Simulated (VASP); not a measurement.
# W (Fm-3m) in VASP: further runs, part 2 of 3

VASP 6.6.1.

## 4. Electric field gradients, PBE

This run uses another cell than the first one, of 16.94 Å³/atom.

The input, INCAR:

```
PREC = Accurate
ENCUT = 400
EDIFF = 1E-8
ISMEAR = -4
SIGMA = 0.1
LREAL = False
LASPH = True
NELM = 120
ALGO = Normal
ISIF = 2
LWAVE = False
LCHARG = False
GGA = PE
LEFG = True
NBANDS = 13
GGA_COMPAT = False
```

The input, KPOINTS:

```
Automatic mesh
0
Gamma
  16 16 16
```

The input, POSCAR:

```
W
1.0
    0.0000000000      2.0382955658      2.0382955658
    2.0382955658      0.0000000000      2.0382955658
    2.0382955658      2.0382955658      0.0000000000
W
1
Direct
    0.0000000000      0.0000000000      0.0000000000
```

Potentials or basis: VASP PAW PBE potentials, release 64 (W_sv).

On the command line:

```bash
$ cat potpaw_PBE.64/W_sv/POTCAR > POTCAR
$ mpirun -np 1 vasp_std > vasp.out
```

OUTCAR:

```text
PREC = Accurate
   ENCUT = 400
   EDIFF = 1E-8
   ISMEAR = -4
   LREAL = False
   LASPH = True
   NELM = 120
   ISIF = 2
   GGA = PE

 ion  position               nearest neighbor table
   1  0.000  0.000  0.000-

  LATTYP: Found a face centered cubic cell.
 ALAT       =     4.0765911316

  Lattice vectors:

 A1 = (   0.0000000000,   2.0382955658,   2.0382955658)
 A2 = (   2.0382955658,   0.0000000000,   2.0382955658)
 A3 = (   2.0382955658,   2.0382955658,   0.0000000000)

Analysis of symmetry for initial positions (statically):
=====================================================================
 Subroutine PRICEL returns:
 Original cell was already a primitive cell.

 Routine SETGRP: Setting up the symmetry group for a
 face centered cubic supercell.

 Subroutine GETGRP returns: Found 48 space group operations
 (whereof 48 operations were pure point group operations)
 out of a pool of 48 trial point group operations.

The static configuration has the point symmetry O_h .

Analysis of symmetry for dynamics (positions and initial velocities):
=====================================================================
 Subroutine PRICEL returns:
 Original cell was already a primitive cell.

 Routine SETGRP: Setting up the symmetry group for a
 face centered cubic supercell.

 Subroutine GETGRP returns: Found 48 space group operations
 (whereof 48 operations were pure point group operations)
 out of a pool of 48 trial point group operations.

The dynamic configuration has the point symmetry O_h .

[... 161 lines left out ...]
      7       9.5403      2.00000
      8       9.5403      2.00000
      9      12.5261      0.00000
     10      12.5261      0.00000
     11      22.8084      0.00000
     12      27.8704      0.00000
     13      27.8704      0.00000
[... 354 lines left out ...]
  band No.  band energies     occupation
      1     -63.6687      2.00000
      2     -27.4450      2.00000
      3     -27.3746      2.00000
      4     -27.3523      2.00000
      5       1.6694      2.00000
      6       9.1995      2.00000
      7       9.7285      2.00000
      8       9.7689      1.99997
      9      12.1885      0.00000
     10      12.5312      0.00000
     11      23.6628      0.00000
     12      26.4924      0.00000
     13      28.1777      0.00000

 [... further k-points ...]

------------------------ aborting loop because EDIFF is reached ----------------------------------------

  FORCE on cell =-STRESS in cart. coord.  units (eV):
  Direction    XX          YY          ZZ          XY          YZ          ZX
  --------------------------------------------------------------------------------------
  -------------------------------------------------------------------------------------
  Total       -0.7500006     -0.7500006     -0.7500006     -0.0000000      0.0000000      0.0000000
  in kB      -70.9480900    -70.9480900    -70.9480900     -0.0000000      0.0000000      0.0000000
  external PRESSURE =     -70.9480900 kB  Pullay stress =       0.0000000 kB

 VOLUME and BASIS-vectors are now :
 -----------------------------------------------------------------------------
  energy-cutoff  :      400.00
  volume of cell :       16.94
      direct lattice vectors                 reciprocal lattice vectors
     0.000000000  2.038295566  2.038295566    -0.245302992  0.245302992  0.245302992
     2.038295566  0.000000000  2.038295566     0.245302992 -0.245302992  0.245302992
     2.038295566  2.038295566  0.000000000     0.245302992  0.245302992 -0.245302992

 POSITION                                       TOTAL-FORCE (eV/Angst)
 -----------------------------------------------------------------------------------
      0.00000      0.00000      0.00000        -0.000000     -0.000000      0.000000
 -----------------------------------------------------------------------------------
    total drift:                                0.000000      0.000000      0.000000

  FREE ENERGIE OF THE ION-ELECTRON SYSTEM (eV)
  ---------------------------------------------------
  free  energy   TOTEN  =       -12.4355527191 eV

  energy  without entropy=      -12.4355527191  energy(sigma->0) =      -12.43555272

 Electric field gradients (V/A^2)
---------------------------------------------------------------------
 ion       V_xx      V_yy      V_zz      V_xy      V_xz      V_yz
---------------------------------------------------------------------
   1      -0.000    -0.000    -0.000     0.000     0.000     0.000
---------------------------------------------------------------------

 Electric field gradients after diagonalization (V/A^2)
 (convention: |V_zz| > |V_xx| > |V_yy|)
----------------------------------------------------------------------
 ion       V_xx      V_yy      V_zz     asymmetry (V_yy - V_xx)/ V_zz
----------------------------------------------------------------------
   1      -0.000    -0.000     0.000       0.000
----------------------------------------------------------------------

           NMR quadrupolar parameters

 Cq : quadrupolar parameter    Cq=e*Q*V_zz/h
 eta: asymmetry parameters     (V_yy - V_xx)/ V_zz
 Q  : nuclear electric quadrupole moment in mb (millibarn)
----------------------------------------------------------------------
 ion       Cq(MHz)       eta       Q (mb)
----------------------------------------------------------------------
   1       0.000       0.000       1.000
----------------------------------------------------------------------
```

Wall time 38 s (1 thread of Intel Xeon 8481C, shared host); peak memory 0.14 GiB.

Results:

| Property | Result |
| --- | --- |
| Free energy | -12.4356 eV |
| Pressure | -7.1 GPa |
| Band gap on the k mesh | zero (bands 7 and 8 overlap by 3.40 eV) |
| Largest electric field gradient by atom | under 0.05 V/Å² on every atom |

Levels at points of the mesh, in eV from the Fermi level:
| k point | band 5 | band 6 | band 7 | band 8 | band 9 | band 10 |
| --- | --- | --- | --- | --- | --- | --- |
| (0.00, 0.00, 0.00) | -8.83 | -0.52 | -0.52 | -0.52 | 2.46 | 2.46 |
| (0.50, 0.00, 0.00) | -5.43 | -0.73 | -0.73 | 0.54 | 4.82 | 4.82 |
| (0.50, 0.50, 0.00) | -5.27 | -4.32 | 2.88 | 4.79 | 5.52 | 5.52 |

Caveat: the cell stands under tension; spin-orbit coupling is left out, which moves the levels of the heavy elements; tetrahedron occupations give inexact forces and stress in metals.

## 5. Electric field gradients, PBE

This run uses another cell than the first one, of 16.44 Å³/atom.

Changes to INCAR since step 4:

```diff
@@ -3,4 +3,4 @@
 EDIFF = 1E-8
-ISMEAR = -4
-SIGMA = 0.1
+ISMEAR = -1
+SIGMA = 0.05
 LREAL = False
```

KPOINTS is that of step 4.

The input, POSCAR:

```
W
1.0
    0.0000000000      2.0183109890      2.0183109890
    2.0183109890      0.0000000000      2.0183109890
    2.0183109890      2.0183109890      0.0000000000
W
1
Direct
    0.0000000000      0.0000000000      0.0000000000
```

Potentials or basis: VASP PAW PBE potentials, release 64 (W_sv).

On the command line:

```bash
$ cat potpaw_PBE.64/W_sv/POTCAR > POTCAR
$ mpirun -np 1 vasp_std > vasp.out
```

OUTCAR:

```text
PREC = Accurate
   ENCUT = 400
   EDIFF = 1E-8
   ISMEAR = -1
   LREAL = False
   LASPH = True
   NELM = 120
   ISIF = 2
   GGA = PE

 ion  position               nearest neighbor table
   1  0.000  0.000  0.000-

  LATTYP: Found a face centered cubic cell.
 ALAT       =     4.0366219780

  Lattice vectors:

 A1 = (   0.0000000000,   2.0183109890,   2.0183109890)
 A2 = (   2.0183109890,   0.0000000000,   2.0183109890)
 A3 = (   2.0183109890,   2.0183109890,   0.0000000000)

Analysis of symmetry for initial positions (statically):
=====================================================================
 Subroutine PRICEL returns:
 Original cell was already a primitive cell.

 Routine SETGRP: Setting up the symmetry group for a
 face centered cubic supercell.

 Subroutine GETGRP returns: Found 48 space group operations
 (whereof 48 operations were pure point group operations)
 out of a pool of 48 trial point group operations.

The static configuration has the point symmetry O_h .

Analysis of symmetry for dynamics (positions and initial velocities):
=====================================================================
 Subroutine PRICEL returns:
 Original cell was already a primitive cell.

 Routine SETGRP: Setting up the symmetry group for a
 face centered cubic supercell.

 Subroutine GETGRP returns: Found 48 space group operations
 (whereof 48 operations were pure point group operations)
 out of a pool of 48 trial point group operations.

The dynamic configuration has the point symmetry O_h .

 Subroutine INISYM returns: Found 48 space group operations
 (whereof 48 operations are pure point group operations),
 and found     1 'primitive' translations

----------------------------------------------------------------------------------------

                                     Primitive cell

  volume of cell :      16.4435

  direct lattice vectors                    reciprocal lattice vectors
     0.000000000  2.018310989  2.018310989    -0.247731892  0.247731892  0.247731892
     2.018310989  0.000000000  2.018310989     0.247731892 -0.247731892  0.247731892
     2.018310989  2.018310989  0.000000000     0.247731892  0.247731892 -0.247731892

  length of vectors
     2.854322774  2.854322774  2.854322774     0.429084224  0.429084224  0.429084224

  position of ions in fractional coordinates (direct lattice)
     0.000000000  0.000000000  0.000000000

  ion indices of the primitive-cell ions
   primitive index   ion index
                 1           1

----------------------------------------------------------------------------------------

 KPOINTS: Automatic mesh

Automatic generation of k-mesh.
 Grid dimensions read from file:
 generate k-points for:   16   16   16

 Generating k-lattice:
[... 64 lines left out ...]
   EDIFFG = 0.1E-06   stopping-criterion for IOM
   NSW    =      0    number of steps for IOM
   IBRION =     -1    ionic relax: 0-MD 1-quasi-New 2-CG
   NFREE  =      0    steps in history (QN), initial steepest desc. (CG)
   ISIF   =      2    stress and relaxation
   ISYM   =      2    0-nonsym 1-usesym 2-fastsym
   POTIM  = 0.5000    time-step for ionic-motion
   TEBEG  =    0.0;   TEEND  =   0.0 temperature during run
   PSTRESS=    0.0 pullay stress
   NELECT =      14.0000    total number of electrons
   NUPDOWN=      -1.0000    fix difference up-down
   EMIN   =  10.00;   EMAX   =-10.00  energy-range for DOS
   EFERMI =   0.00;   METHOD = LEGACY
   ISMEAR =    -1;   SIGMA  =   0.05  broadening in eV -4-tet -1-fermi 0-gaus
   EFERMI_NEDOS =   21; number of points for ismear=-14 and -15
   IALGO  =     38    algorithm
   IMIX   =      4    mixing-type and parameters
     AMIX     =   0.40;   BMIX     =  1.00
     AMIX_MAG =   1.60;   BMIX_MAG =  1.00
  volume/ion in A,a.u.               =      16.44       110.97
  Fermi-wavevector in a.u.,A,eV,Ry     =   1.551623  2.932142 32.756470  2.407533
  Thomas-Fermi vector in A             =   2.656115
   LORBIT       =      0    0 simple, 1 ext, 2 COOP (PROOUT), +10 PAW based schemes
   GGA     = PE    functional components
   LHFCALC =     F    Hartree Fock is set to
   AEXX    =    0.0000 exact exchange contribution
   IVDW    =     0    specifies the selected vdW correction
   LEPSILON=     F    determine dielectric tensor
   LRPA    =     F    only Hartree local field effects (RPA)
 non-spin polarized calculation
  energy-cutoff  :      400.00
  volume of cell :       16.44
 maximum number of plane-waves:       308
   NGX =  9   NGY =  9   NGZ =  9

 number of electron      14.0000005 magnetization

 Free energy of the ion-electron system (eV)
  ---------------------------------------------------
  ext. energy  EPLUGINS =         0.00000000
  ---------------------------------------------------
  free energy    TOTEN  =       -12.47526430 eV

  energy without entropy =      -12.46450787  energy(sigma->0) =      -12.46988609

 E-fermi :  10.4711     XC(G=0): -13.4241

 val. band max:       10.4546732839   @ k =   0.1250   0.1250   0.0000
 cond. band min:      10.4713435681   @ k =   0.1875   0.1250   0.0625
 fundamental gap:      0.0166702842
 Fermi energy:        10.4711496500

 k-point     1 :       0.0000    0.0000    0.0000
  band No.  band energies     occupation
      1     -63.2095      2.00000
      2     -26.8425      2.00000
      3     -26.8425      2.00000
      4     -26.8425      2.00000
      5       1.4794      2.00000
      6       9.9099      1.99997
      7       9.9099      1.99997
      8       9.9099      1.99997
      9      13.0274      0.00000
     10      13.0274      0.00000
     11      23.2463      0.00000
     12      28.4549      0.00000
     13      28.4549      0.00000
[... 354 lines left out ...]
  band No.  band energies     occupation
      1     -63.1991      2.00000
      2     -26.9537      2.00000
      3     -26.8751      2.00000
      4     -26.8504      2.00000
      5       1.9295      2.00000
      6       9.5533      2.00000
      7      10.1050      1.99868
      8      10.1484      1.99686
      9      12.6698      0.00000
     10      13.0304      0.00000
     11      24.1352      0.00000
     12      27.0603      0.00000
     13      28.7841      0.00000

 [... further k-points ...]
[... 5 lines left out ...]
  --------------------------------------------------------------------------------------
  -------------------------------------------------------------------------------------
  Total        0.0439421      0.0439421      0.0439421     -0.0000000     -0.0000000      0.0000000
  in kB        4.2815100      4.2815100      4.2815100     -0.0000000     -0.0000000      0.0000000
  external PRESSURE =       4.2815100 kB  Pullay stress =       0.0000000 kB

 VOLUME and BASIS-vectors are now :
 -----------------------------------------------------------------------------
  energy-cutoff  :      400.00
  volume of cell :       16.44
      direct lattice vectors                 reciprocal lattice vectors
     0.000000000  2.018310989  2.018310989    -0.247731892  0.247731892  0.247731892
     2.018310989  0.000000000  2.018310989     0.247731892 -0.247731892  0.247731892
     2.018310989  2.018310989  0.000000000     0.247731892  0.247731892 -0.247731892

 POSITION                                       TOTAL-FORCE (eV/Angst)
 -----------------------------------------------------------------------------------
      0.00000      0.00000      0.00000        -0.000000     -0.000000     -0.000000
 -----------------------------------------------------------------------------------
    total drift:                                0.000000      0.000000      0.000000

  FREE ENERGIE OF THE ION-ELECTRON SYSTEM (eV)
  ---------------------------------------------------
  free  energy   TOTEN  =       -12.4752642982 eV

  energy  without entropy=      -12.4645078721  energy(sigma->0) =      -12.46988609

 Electric field gradients (V/A^2)
---------------------------------------------------------------------
 ion       V_xx      V_yy      V_zz      V_xy      V_xz      V_yz
---------------------------------------------------------------------
   1      -0.000     0.000     0.000     0.000     0.000     0.000
---------------------------------------------------------------------

 Electric field gradients after diagonalization (V/A^2)
 (convention: |V_zz| > |V_xx| > |V_yy|)
----------------------------------------------------------------------
 ion       V_xx      V_yy      V_zz     asymmetry (V_yy - V_xx)/ V_zz
----------------------------------------------------------------------
   1      -0.000    -0.000     0.001       0.000
----------------------------------------------------------------------

           NMR quadrupolar parameters

 Cq : quadrupolar parameter    Cq=e*Q*V_zz/h
 eta: asymmetry parameters     (V_yy - V_xx)/ V_zz
 Q  : nuclear electric quadrupole moment in mb (millibarn)
----------------------------------------------------------------------
 ion       Cq(MHz)       eta       Q (mb)
----------------------------------------------------------------------
   1       0.000       0.000       1.000
----------------------------------------------------------------------
```

OSZICAR:

```text
N       E                     dE             d eps       ncg     rms          rms(c)
DAV:   1     0.739938956501E+02    0.73994E+02   -0.63970E+03  3814   0.104E+03
DAV:   2    -0.116171232889E+02   -0.85611E+02   -0.82287E+02  4205   0.281E+02
DAV:   3    -0.130907097438E+02   -0.14736E+01   -0.14672E+01  4135   0.366E+01
DAV:   4    -0.130967534509E+02   -0.60437E-02   -0.60434E-02  4290   0.256E+00
DAV:   5    -0.130968036087E+02   -0.50158E-04   -0.50159E-04  4170   0.220E-01    0.189E+01
DAV:   6    -0.126001242720E+02    0.49668E+00   -0.42874E-01  4040   0.865E+00    0.734E+00
DAV:   7    -0.124793804727E+02    0.12074E+00   -0.20251E-01  4190   0.560E+00    0.542E-01
DAV:   8    -0.124752865986E+02    0.40939E-02   -0.39460E-03  3805   0.808E-01    0.646E-02
DAV:   9    -0.124752644575E+02    0.22141E-04   -0.85400E-05  4427   0.105E-01    0.388E-02
DAV:  10    -0.124752637350E+02    0.72248E-06   -0.10604E-05  4030   0.426E-02    0.482E-03
DAV:  11    -0.124752643984E+02   -0.66339E-06   -0.17487E-07  3920   0.518E-03    0.698E-04
DAV:  12    -0.124752642913E+02    0.10706E-06   -0.66196E-09  3045   0.924E-04    0.643E-05
DAV:  13    -0.124752642982E+02   -0.68524E-08   -0.36961E-10  2090   0.259E-04
   1 F= -.12475264E+02 E0= -.12469886E+02  d E =-.107564E-01
```

stdout:

```text
POSCAR found type information on POSCAR W
 POSCAR found :  1 types and       1 ions
 scaLAPACK will be used
 LDA part: xc-table for (Slater+PW92), standard interpolation
 POSCAR, INCAR and KPOINTS ok, starting setup
 FFT: planning ... GRIDC
 FFT: planning ... GRID_SOFT
 FFT: planning ... GRID
 WAVECAR not read
 entering main loop
ion   1
```

Wall time 18 s (1 thread of Intel Xeon (Emerald Rapids), shared host); peak memory 0.14 GiB.

Results:

* Free energy: -12.4753 eV
* Pressure: 0.4 GPa
* Band gap on the k mesh: zero (bands 7 and 8 overlap by 3.59 eV)
* Largest electric field gradient by atom: under 0.05 V/Å² on every atom

Levels at points of the mesh, in eV from the Fermi level:
```csv
k point,band 3,band 4,band 5,band 6,band 7,band 8,band 9,band 10,band 11,band 12
"(0.00, 0.00, 0.00)",-37.31,-37.31,-8.99,-0.56,-0.56,-0.56,2.56,2.56,12.78,17.98
"(0.50, 0.00, 0.00)",-37.47,-37.47,-5.60,-0.78,-0.78,0.62,5.02,5.02,10.25,12.41
"(0.50, 0.50, 0.00)",-37.73,-37.73,-5.48,-4.51,3.03,4.99,5.75,5.75,11.71,11.71
```

Caveat: spin-orbit coupling is left out, which moves the levels of the heavy elements.

(Continued in part 3 of 3.)

The gap in the log of VASP goes by the Fermi energy; the results here count the filled bands.